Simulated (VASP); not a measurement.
Wanted: the native input for a VASP 6.6.1 run.

- Task: single point
- Functional: PBE
- Potentials or basis: VASP PAW PBE potentials, release 64 (Si, W_sv)
- Cutoff: 500 eV
- k mesh: 4 × 4 × 4
- Occupations: gaussian, width 0.1 eV
- Spin: no spin polarisation
- Dipole correction: no
- Further INCAR settings: ALGO = Normal; EDIFF = 1e-06; NBANDS = 26

The structure of Si5W lies in POSCAR:

```
Si5W
1.0
    0.0000000000      3.5654081400      3.5654081400
    3.5654081400      0.0000000000      3.5654081400
    3.5654081400      3.5654081400      0.0000000000
Si W
5 1
Direct
    0.3750000000      0.3750000000      0.8750000000
    0.3750000000      0.8750000000      0.3750000000
    0.8750000000      0.3750000000      0.3750000000
    0.3750000000      0.3750000000      0.3750000000
    0.7500000000      0.7500000000      0.7500000000
    0.0000000000      0.0000000000      0.0000000000
```

The cell was generated, and may not be a known phase.

One way to write it, as run:

INCAR

```
SYSTEM = Si5W
PREC = Accurate
ENCUT = 500
EDIFF = 1E-6
ISMEAR = 0
SIGMA = 0.1
LREAL = .False.
LASPH = .True.
NELM = 120
ALGO = Normal
ISIF = 2
LWAVE = .False.
LCHARG = .True.
GGA = PE
LELF = .True.
LVHAR = .True.
NBANDS = 26
GGA_COMPAT = .False.
```

KPOINTS

```
Automatic mesh
0
Gamma
  4 4 4
  0 0 0
```

Potentials or basis: VASP PAW PBE potentials, release 64 (Si, W_sv).

Run with:

```console
$ cat potpaw_PBE.64/Si/POTCAR potpaw_PBE.64/W_sv/POTCAR > POTCAR
$ mpirun -np 1 vasp_std > vasp.out
```

Results of the run:

The pressure is -8.1 GPa. The band gap on the k mesh is zero (bands 17 and 18 overlap by 1.07 eV).

Caveat: the k points lie up to 0.38 Å⁻¹ apart, too coarse for converged energies and pressures of a metal; spin-orbit coupling is left out, which moves the levels of the heavy elements.

It took 17 s on 1 thread of Intel Xeon 8481C, with other jobs on the host, peak memory 0.24 GiB.
